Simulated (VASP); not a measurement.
Here is a VASP 6.6.1 calculation.

The input INCAR:

```
SYSTEM = MnO
  PREC = Accurate
  ENCUT = 520
  EDIFF = 1E-6
  ISMEAR = -1
  SIGMA = 0.05
  LREAL = .False.
  LASPH = .True.
  NELM = 100
  ALGO = Normal
  ISIF = 2
  LWAVE = .False.
  LCHARG = .True.
  GGA = PS
  LELF = .True.
  LVHAR = .True.
  NBANDS = 16
```

KPOINTS

```
Automatic mesh
0
Gamma
  10 10 10
  0 0 0
```

Contents of POSCAR:

```
MnO
1.0
    0.0000000000      2.2239077028      2.2239077028
    2.2239077028      0.0000000000      2.2239077028
    2.2239077028      2.2239077028      0.0000000000
Mn O
1 1
Direct
    0.0000000000      0.0000000000      0.0000000000
    0.5000000000      0.5000000000      0.5000000000
```

Potentials or basis: VASP PAW PBE potentials, release 64 (Mn_pv, O).

Run with:

```sh
$ cat potpaw_PBE.64/Mn_pv/POTCAR potpaw_PBE.64/O/POTCAR > POTCAR
$ mpirun -np 1 vasp_std > vasp.out
```

Question: Predict the pressure.

Answer: -41.0 GPa.

Caveat: the PAW data sets were made with another functional, which shifts forces and pressure a little; an odd number of electrons without spin polarisation forces a metal; a magnetic or distorted state may lie lower; the run has no spin polarisation; semilocal functionals often make such compounds metallic where correlation or magnetic order opens a gap, which also shifts bond lengths. Spin polarisation is off, so any magnetic state and its effect on volume and gap are missing.

The PBEsol single point behind this (2 atoms in its input) took 12 s of wall time on one MPI rank of Intel Xeon 6975P-C. The host was shared with other jobs.
